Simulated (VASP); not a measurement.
A run of VASP 6.6.1:

File INCAR:

```
SYSTEM = HPt4
ALGO = Normal ; DIPOL = 0.5 0.5 0.317
EDIFF = 1E-7 ; ENCUT = 520
GGA = PE ; IDIPOL = 3
ISIF = 2 ; ISMEAR = 0
ISPIN = 2 ; LASPH = .True.
LCHARG = .False. ; LDIPOL = .True.
LMAXMIX = 4 ; LORBIT = 11
LREAL = .False. ; LWAVE = .False.
MAGMOM = 0 0 0 0 1 ; NBANDS = 32
NELM = 150 ; PREC = Accurate
SIGMA = 0.1
```

The input KPOINTS:

```
k-points
0
Gamma
  9 7 1
  0 0 0
```

Contents of POSCAR:

```
HPt4
1.0
    2.8071640675      0.0000000000      0.0000000000
    0.0000000000      3.9699294961      0.0000000000
    0.0000000000      0.0000000000     21.1553936849
Pt H
4 1
Direct
    0.5000000000      0.5000000000      0.1890770770
    0.0000000000      0.0000000000      0.2554233740
    0.5000000000      0.5000000000      0.3268881911
    0.0000000000      0.0000000000      0.3854994999
    0.5000000000      0.5000000000      0.4256783787
```

Potentials or basis: VASP PAW PBE potentials, release 64 (Pt, H).

Launch:

```console
$ cat potpaw_PBE.64/Pt/POTCAR potpaw_PBE.64/H/POTCAR > POTCAR
$ mpirun -np 1 vasp_std > vasp.out
```

Hardware: 1 thread of AMD EPYC 7R13 Processor (Zen 3), with other jobs on the host.

Problem. Estimate the wall time of this run.

Solution. Wall time 11 min on 1 thread of AMD EPYC 7R13 Processor (Zen 3), on a shared host, peak memory 0.52 GiB. Counts: scf iterations 45, k points 20.
